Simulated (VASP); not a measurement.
# F (Im-3m) in VASP: a series of runs

F is run at these levels: PBE; tasks: single point.

Program: VASP 6.6.1. These are calculated values, not measurements. Logs are shortened: lines on timing, memory, paths and dates and some standing lists are left out, and cuts for length are marked.

**1. The cell of the first run**

Symmetry: Im-3m, No. 229, cubic system. Conventional cell: a = 2.704 Å, b = 2.704 Å, c = 2.704 Å, α = 90.00°, β = 90.00°, γ = 90.00°. Within 3.1 Å of F (site symmetry m-3m) lie 14 F at 2.34 to 2.70 Å.

**2. Single point, PBE**

INCAR

```
ALGO = Normal
EDIFF = 1E-6
ENCUT = 520
GGA = PE
ISIF = 2
ISMEAR = -1
LASPH = T
LCHARG = T
LELF = T
LREAL = F
LVHAR = T
LWAVE = F
NBANDS = 10
NELM = 80
PREC = Accurate
SIGMA = 0.06122561905347299
```

KPOINTS

```
k-points
0
Gamma
  56 56 56
```

POSCAR

```
F
1.0
   -1.3517709543      1.3517709543      1.3517709543
    1.3517709543     -1.3517709543      1.3517709543
    1.3517709543      1.3517709543     -1.3517709543
F
1
Direct
    0.0000000000      0.0000000000      0.0000000000
```

Potentials or basis: VASP PAW PBE potentials, release 64 (F).

Run with:

```sh
$ cat potpaw_PBE.64/F/POTCAR > POTCAR
$ mpirun -np 1 vasp_std > vasp.out
```

OUTCAR:

```text
EDIFF = 1E-6
   ENCUT = 520
   GGA = PE
   ISIF = 2
   ISMEAR = -1
   LASPH = T
   LREAL = F
   NELM = 80
   PREC = Accurate

 ion  position               nearest neighbor table
   1  0.000  0.000  0.000-

  LATTYP: Found a body centered cubic cell.
 ALAT       =     2.7035419086

  Lattice vectors:

 A1 = (  -1.3517709543,   1.3517709543,   1.3517709543)
 A2 = (   1.3517709543,  -1.3517709543,   1.3517709543)
 A3 = (   1.3517709543,   1.3517709543,  -1.3517709543)

Analysis of symmetry for initial positions (statically):
=====================================================================
 Subroutine PRICEL returns:
 Original cell was already a primitive cell.

 Routine SETGRP: Setting up the symmetry group for a
 body centered cubic supercell.

 Subroutine GETGRP returns: Found 48 space group operations
 (whereof 48 operations were pure point group operations)
 out of a pool of 48 trial point group operations.

The static configuration has the point symmetry O_h .

Analysis of symmetry for dynamics (positions and initial velocities):
=====================================================================
 Subroutine PRICEL returns:
 Original cell was already a primitive cell.

 Routine SETGRP: Setting up the symmetry group for a
 body centered cubic supercell.

 Subroutine GETGRP returns: Found 48 space group operations
 (whereof 48 operations were pure point group operations)
 out of a pool of 48 trial point group operations.

The dynamic configuration has the point symmetry O_h .

 Subroutine INISYM returns: Found 48 space group operations
 (whereof 48 operations are pure point group operations),
 and found     1 'primitive' translations

----------------------------------------------------------------------------------------

                                     Primitive cell

  volume of cell :       9.8803

  direct lattice vectors                    reciprocal lattice vectors
    -1.351770954  1.351770954  1.351770954     0.000000000  0.369885148  0.369885148
     1.351770954 -1.351770954  1.351770954     0.369885148  0.000000000  0.369885148
     1.351770954  1.351770954 -1.351770954     0.369885148  0.369885148  0.000000000

  length of vectors
     2.341335973  2.341335973  2.341335973     0.523096593  0.523096593  0.523096593
[... 79 lines left out ...]
   EDIFF  = 0.1E-05   stopping-criterion for ELM
   LREAL  =      F    real-space projection
   EDIFFG = 0.1E-04   stopping-criterion for IOM
   NSW    =      0    number of steps for IOM
   IBRION =     -1    ionic relax: 0-MD 1-quasi-New 2-CG
   NFREE  =      0    steps in history (QN), initial steepest desc. (CG)
   ISIF   =      2    stress and relaxation
   ISYM   =      2    0-nonsym 1-usesym 2-fastsym
   POTIM  = 0.5000    time-step for ionic-motion
   TEBEG  =    0.0;   TEEND  =   0.0 temperature during run
   PSTRESS=    0.0 pullay stress
   NELECT =       7.0000    total number of electrons
   NUPDOWN=      -1.0000    fix difference up-down
   EMIN   =  10.00;   EMAX   =-10.00  energy-range for DOS
   EFERMI =   0.00;   METHOD = LEGACY
   ISMEAR =    -1;   SIGMA  =   0.06  broadening in eV -4-tet -1-fermi 0-gaus
   EFERMI_NEDOS =   21; number of points for ismear=-14 and -15
   IALGO  =     38    algorithm
   IMIX   =      4    mixing-type and parameters
     AMIX     =   0.40;   BMIX     =  1.00
     AMIX_MAG =   1.60;   BMIX_MAG =  1.00
  volume/ion in A,a.u.               =       9.88        66.68
  Fermi-wavevector in a.u.,A,eV,Ry     =   1.459434  2.757930 28.979689  2.129947
  Thomas-Fermi vector in A             =   2.576001
   LORBIT       =      0    0 simple, 1 ext, 2 COOP (PROOUT), +10 PAW based schemes
   GGA     = PE    functional components
   LHFCALC =     F    Hartree Fock is set to
   AEXX    =    0.0000 exact exchange contribution
   IVDW    =     0    specifies the selected vdW correction
   LEPSILON=     F    determine dielectric tensor
   LRPA    =     F    only Hartree local field effects (RPA)
 non-spin polarized calculation
  energy-cutoff  :      520.00
  volume of cell :        9.88
 maximum number of plane-waves:       277
 NGX is ok and might be reduce to    18

 number of electron       7.0000002 magnetization

 Free energy of the ion-electron system (eV)
  ---------------------------------------------------
  ext. energy  EPLUGINS =         0.00000000
  ---------------------------------------------------
  free energy    TOTEN  =        -0.82860787 eV

  energy without entropy =       -0.79392837  energy(sigma->0) =       -0.81126812

 E-fermi :  -3.2009     XC(G=0): -10.4336

 val. band max:       -3.2011737583   @ k =  -0.3393  -0.4286   0.0179
 cond. band min:      -3.2008663304   @ k =  -0.3214  -0.4643   0.0536
 fundamental gap:      0.0003074279
 Fermi energy:        -3.2009110765

 k-point     1 :       0.0000    0.0000    0.0000
  band No.  band energies     occupation
      1     -25.0922      2.00000
      2      -2.7444      0.00115
      3      -2.7444      0.00115
      4      -2.7444      0.00115
      5      10.6933      0.00000
      6      33.4525      0.00000
      7      33.4525      0.00000
      8      33.4525      0.00000
      9      36.5853      0.00000
     10      36.5853      0.00000
[... 287 lines left out ...]
 k-point    24 :       0.4107    0.0000    0.0000
  band No.  band energies     occupation
      1     -23.4839      2.00000
      2      -6.9110      2.00000
      3      -3.7196      1.99958
      4      -2.8748      0.00967
      5      16.1887      0.00000
      6      20.3055      0.00000
      7      25.9026      0.00000
      8      33.2639      0.00000
      9      38.4107      0.00000
     10      39.7364      0.00000

 [... further k-points ...]

------------------------ aborting loop because EDIFF is reached ----------------------------------------

  FORCE on cell =-STRESS in cart. coord.  units (eV):
  Direction    XX          YY          ZZ          XY          YZ          ZX
  --------------------------------------------------------------------------------------
  -------------------------------------------------------------------------------------
  Total        0.0329198      0.0329198      0.0329198      0.0000000     -0.0000000      0.0000000
  in kB        5.3382382      5.3382382      5.3382382      0.0000000     -0.0000000      0.0000000
  external PRESSURE =       5.3382382 kB  Pullay stress =       0.0000000 kB

 VOLUME and BASIS-vectors are now :
 -----------------------------------------------------------------------------
  energy-cutoff  :      520.00
  volume of cell :        9.88
      direct lattice vectors                 reciprocal lattice vectors
    -1.351770954  1.351770954  1.351770954     0.000000000  0.369885148  0.369885148
     1.351770954 -1.351770954  1.351770954     0.369885148  0.000000000  0.369885148
     1.351770954  1.351770954 -1.351770954     0.369885148  0.369885148  0.000000000

 POSITION                                       TOTAL-FORCE (eV/Angst)
 -----------------------------------------------------------------------------------
      0.00000      0.00000      0.00000         0.000000      0.000000      0.000000
 -----------------------------------------------------------------------------------
    total drift:                                0.000000      0.000000      0.000000

  FREE ENERGIE OF THE ION-ELECTRON SYSTEM (eV)
  ---------------------------------------------------
  free  energy   TOTEN  =        -0.8286078681 eV

  energy  without entropy=       -0.7939283655  energy(sigma->0) =       -0.81126812
```

OSZICAR:

```text
N       E                     dE             d eps       ncg     rms          rms(c)
DAV:   1     0.135760228891E+02    0.13576E+02   -0.37663E+03 92412   0.612E+02
DAV:   2    -0.705414830186E+00   -0.14281E+02   -0.13960E+02 97982   0.119E+02
DAV:   3    -0.827561165180E+00   -0.12215E+00   -0.12049E+00100730   0.889E+00
DAV:   4    -0.827661366567E+00   -0.10020E-03   -0.10020E-03 92936   0.328E-01
DAV:   5    -0.827661515608E+00   -0.14904E-06   -0.14916E-06 97810   0.111E-02    0.147E-01
DAV:   6    -0.828213992088E+00   -0.55248E-03   -0.13661E-04 93358   0.863E-02    0.890E-02
DAV:   7    -0.828593508142E+00   -0.37952E-03   -0.19453E-04 90448   0.121E-01    0.134E-02
DAV:   8    -0.828606802922E+00   -0.13295E-04   -0.10396E-05 96538   0.319E-02    0.292E-03
DAV:   9    -0.828607825533E+00   -0.10226E-05   -0.44637E-07 91436   0.631E-03    0.556E-04
DAV:  10    -0.828607868057E+00   -0.42524E-07   -0.29030E-08 44918   0.127E-03
   1 F= -.82860787E+00 E0= -.81126812E+00  d E =-.346795E-01
```

stdout:

```text
POSCAR found type information on POSCAR F
 POSCAR found :  1 types and       1 ions
 scaLAPACK will be used
 LDA part: xc-table for (Slater+PW92), standard interpolation
 POSCAR, INCAR and KPOINTS ok, starting setup
 FFT: planning ... GRIDC
 FFT: planning ... GRID_SOFT
 FFT: planning ... GRID
 WAVECAR not read
 entering main loop
```

Wall time 2.1 min (1 thread of Intel Xeon 6975P-C (Granite Rapids), shared host); peak memory 0.43 GiB.

Results:

| Quantity | Value |
| --- | --- |
| Free energy | -0.8286 eV |
| Pressure | 0.5 GPa |
| Band gap on the k mesh | zero (an odd number of electrons rules out a gap without spin polarisation) |

Caveat: the nearest neighbours stand farther apart than a usual bond; an odd number of electrons without spin polarisation forces a metal; a magnetic or distorted state may lie lower.

**3. Single point, PBE**

This run uses another cell than the first one, of 10.08 Å³/atom.

INCAR

```
PREC = Accurate ; ENCUT = 520
EDIFF = 1E-6 ; ISMEAR = -1
SIGMA = 0.06122561905347299 ; LREAL = False
LASPH = True ; NELM = 60
ALGO = Normal ; ISIF = 2
LWAVE = False ; LCHARG = False
GGA = PE ; NBANDS = 10
```

KPOINTS

```
Automatic mesh
0
Gamma
  56 56 56
```

POSCAR

```
F
1.0
   -1.3609048189      1.3609048189      1.3609048189
    1.3609048189     -1.3609048189      1.3609048189
    1.3609048189      1.3609048189     -1.3609048189
F
1
Direct
    0.0000000000      0.0000000000      0.0000000000
```

Potentials or basis: VASP PAW PBE potentials, release 64 (F).

Run with:

```sh
$ cat potpaw_PBE.64/F/POTCAR > POTCAR
$ mpirun -np 1 vasp_std > vasp.out
```

OUTCAR:

```text
PREC = Accurate
   ENCUT = 520
   EDIFF = 1E-6
   ISMEAR = -1
   LREAL = False
   LASPH = True
   NELM = 60
   ISIF = 2
   GGA = PE

 ion  position               nearest neighbor table
   1  0.000  0.000  0.000-

  LATTYP: Found a body centered cubic cell.
 ALAT       =     2.7218096378

  Lattice vectors:

 A1 = (  -1.3609048189,   1.3609048189,   1.3609048189)
 A2 = (   1.3609048189,  -1.3609048189,   1.3609048189)
 A3 = (   1.3609048189,   1.3609048189,  -1.3609048189)

Analysis of symmetry for initial positions (statically):
=====================================================================
 Subroutine PRICEL returns:
 Original cell was already a primitive cell.

 Routine SETGRP: Setting up the symmetry group for a
 body centered cubic supercell.

 Subroutine GETGRP returns: Found 48 space group operations
 (whereof 48 operations were pure point group operations)
 out of a pool of 48 trial point group operations.

The static configuration has the point symmetry O_h .

[... 162 lines left out ...]
 fundamental gap:      0.0003980458
 Fermi energy:        -3.3864800020

 k-point     1 :       0.0000    0.0000    0.0000
  band No.  band energies     occupation
      1     -25.1523      2.00000
      2      -2.9446      0.00147
      3      -2.9446      0.00147
      4      -2.9446      0.00147
      5      10.3358      0.00000
      6      33.0057      0.00000
      7      33.0057      0.00000
      8      33.0057      0.00000
      9      36.0936      0.00000
     10      36.0936      0.00000
[... 287 lines left out ...]
 k-point    24 :       0.4107    0.0000    0.0000
  band No.  band energies     occupation
      1     -23.6184      2.00000
      2      -6.9815      2.00000
      3      -3.8899      1.99946
      4      -3.0701      0.01133
      5      15.8432      0.00000
      6      19.9237      0.00000
      7      25.5563      0.00000
      8      32.7833      0.00000
      9      37.8364      0.00000
     10      39.0855      0.00000

 [... further k-points ...]

------------------------ aborting loop because EDIFF is reached ----------------------------------------

  FORCE on cell =-STRESS in cart. coord.  units (eV):
  Direction    XX          YY          ZZ          XY          YZ          ZX
  --------------------------------------------------------------------------------------
  -------------------------------------------------------------------------------------
  Total       -0.0366996     -0.0366996     -0.0366996      0.0000000      0.0000000      0.0000000
  in kB       -5.8321418     -5.8321418     -5.8321418      0.0000000      0.0000000      0.0000000
  external PRESSURE =      -5.8321418 kB  Pullay stress =       0.0000000 kB

 VOLUME and BASIS-vectors are now :
 -----------------------------------------------------------------------------
  energy-cutoff  :      520.00
  volume of cell :       10.08
      direct lattice vectors                 reciprocal lattice vectors
    -1.360904819  1.360904819  1.360904819     0.000000000  0.367402623  0.367402623
     1.360904819 -1.360904819  1.360904819     0.367402623  0.000000000  0.367402623
     1.360904819  1.360904819 -1.360904819     0.367402623  0.367402623  0.000000000

 POSITION                                       TOTAL-FORCE (eV/Angst)
 -----------------------------------------------------------------------------------
      0.00000      0.00000      0.00000        -0.000000      0.000000      0.000000
 -----------------------------------------------------------------------------------
    total drift:                                0.000000     -0.000000      0.000000

  FREE ENERGIE OF THE ION-ELECTRON SYSTEM (eV)
  ---------------------------------------------------
  free  energy   TOTEN  =        -0.8294562133 eV

  energy  without entropy=       -0.7938961731  energy(sigma->0) =       -0.81167619
```

OSZICAR:

```text
N       E                     dE             d eps       ncg     rms          rms(c)
DAV:   1     0.135642362224E+02    0.13564E+02   -0.37504E+03 92202   0.610E+02
DAV:   2    -0.706798179285E+00   -0.14271E+02   -0.13954E+02 97402   0.118E+02
DAV:   3    -0.828503858614E+00   -0.12171E+00   -0.12006E+00101026   0.893E+00
DAV:   4    -0.828606638284E+00   -0.10278E-03   -0.10278E-03 92678   0.332E-01
DAV:   5    -0.828606796868E+00   -0.15858E-06   -0.15871E-06 97248   0.115E-02    0.148E-01
DAV:   6    -0.829083140102E+00   -0.47634E-03   -0.27563E-04 93370   0.118E-01    0.876E-02
DAV:   7    -0.829405603104E+00   -0.32246E-03   -0.13532E-04 91154   0.959E-02    0.299E-02
DAV:   8    -0.829455054722E+00   -0.49452E-04   -0.33090E-05 92758   0.546E-02    0.279E-03
DAV:   9    -0.829456147655E+00   -0.10929E-05   -0.53254E-07 95502   0.753E-03    0.649E-04
DAV:  10    -0.829456213348E+00   -0.65693E-07   -0.32018E-08 45298   0.135E-03
   1 F= -.82945621E+00 E0= -.81167619E+00  d E =-.355600E-01
```

It took 1.9 min on 1 thread of Intel Xeon 6975P-C (Granite Rapids), shared host; peak memory 0.43 GiB.

Results:

| Quantity | Value |
| --- | --- |
| Free energy | -0.8295 eV |
| Pressure | -0.6 GPa |
| Band gap on the k mesh | zero (an odd number of electrons rules out a gap without spin polarisation) |

Levels at points of the mesh, in eV from the Fermi level:
| k point | band 1 | band 2 | band 3 | band 4 | band 5 | band 6 | band 7 | band 8 |
| --- | --- | --- | --- | --- | --- | --- | --- | --- |
| (0.00, 0.00, 0.00) | -21.77 | 0.44 | 0.44 | 0.44 | 13.72 | 36.39 | 36.39 | 36.39 |
| (0.50, 0.00, 0.00) | -20.08 | -3.90 | -0.58 | 0.31 | 19.88 | 22.53 | 28.63 | 36.25 |
| (0.50, 0.50, 0.50) | -19.16 | -1.99 | -1.99 | -1.99 | 20.38 | 20.38 | 31.87 | 31.87 |

Caveat: the nearest neighbours stand farther apart than a usual bond; an odd number of electrons without spin polarisation forces a metal; a magnetic or distorted state may lie lower.

**4. Single point, PBE**

This run uses another cell than the first one, of 10.28 Å³/atom.

INCAR

```
SYSTEM = F
ALGO     = Normal         ! electronic algorithm
EDIFF    = 1E-7           ! SCF threshold, eV
ENCUT    = 520            ! plane-wave cutoff, eV
GGA      = PE             ! functional
ISIF     = 2              ! what is computed and relaxed
ISMEAR   = -1             ! smearing method
LASPH    = .True.         ! aspherical terms in the spheres
LCHARG   = .True.         ! write CHGCAR
LELF     = .True.         ! ELF
LREAL    = .False.        ! projectors in reciprocal space
LVHAR    = .True.       
LWAVE    = .False.        ! write WAVECAR
NBANDS   = 10             ! bands
NELM     = 100            ! most SCF steps
PREC     = Accurate       ! precision mode
SIGMA    = 0.06122561905347299 ! smearing width, eV
```

KPOINTS

```
k-points
0
Gamma
  56 56 56
  0 0 0
```

POSCAR

```
F
1.0
   -1.3699176962      1.3699176962      1.3699176962
    1.3699176962     -1.3699176962      1.3699176962
    1.3699176962      1.3699176962     -1.3699176962
F
1
Direct
    0.0000000000      0.0000000000      0.0000000000
```

Run with:

```sh
$ cat potpaw_PBE.64/F/POTCAR > POTCAR
$ mpirun -np 1 vasp_std > vasp.out
```

It took 1.9 min on 1 thread of Intel Xeon 6975P-C (Granite Rapids), shared host; peak memory 0.44 GiB.

The run converged. Its results:

```yaml
Free_energy: -0.8290 eV
Pressure: -1.6 GPa
Band_gap_on_the_k_mesh: zero (an odd number of electrons rules out a gap without spin polarisation)
```

Levels at points of the mesh, in eV from the Fermi level:
| k point | band 2 | band 3 | band 4 | band 5 | band 6 | band 7 |
| --- | --- | --- | --- | --- | --- | --- |
| (0.00, 0.00, 0.00) | 0.43 | 0.43 | 0.43 | 13.56 | 36.14 | 36.14 |
| (0.50, 0.00, 0.00) | -3.78 | -0.56 | 0.30 | 19.76 | 22.30 | 28.48 |
| (0.50, 0.50, 0.50) | -1.93 | -1.93 | -1.93 | 20.33 | 20.33 | 31.55 |

Caveat: the nearest neighbours stand farther apart than a usual bond; an odd number of electrons without spin polarisation forces a metal; a magnetic or distorted state may lie lower.

**5. The runs side by side**

| cell | gap on the mesh (eV) | pressure (GPa) |
| --- | --- | --- |
| a = 2.341 Å, angles 109.5°, 1 atom | none | 0.5 |
| a = 2.357 Å, angles 109.5°, 1 atom | none | -0.6 |
| a = 2.373 Å, angles 109.5°, 1 atom | none | -1.6 |

Alike in all rows: task single point; level PBE; potentials or basis VASP PAW PBE potentials, release 64 (F); no spin polarisation; k mesh 56 × 56 × 56; cutoff (eV) 520; smearing fermi-dirac 0.0612256 eV.

Caveats: the nearest neighbours stand farther apart than a usual bond; an odd number of electrons without spin polarisation forces a metal; a magnetic or distorted state may lie lower.

Absolute energies hang on the potentials; compare differences alone.
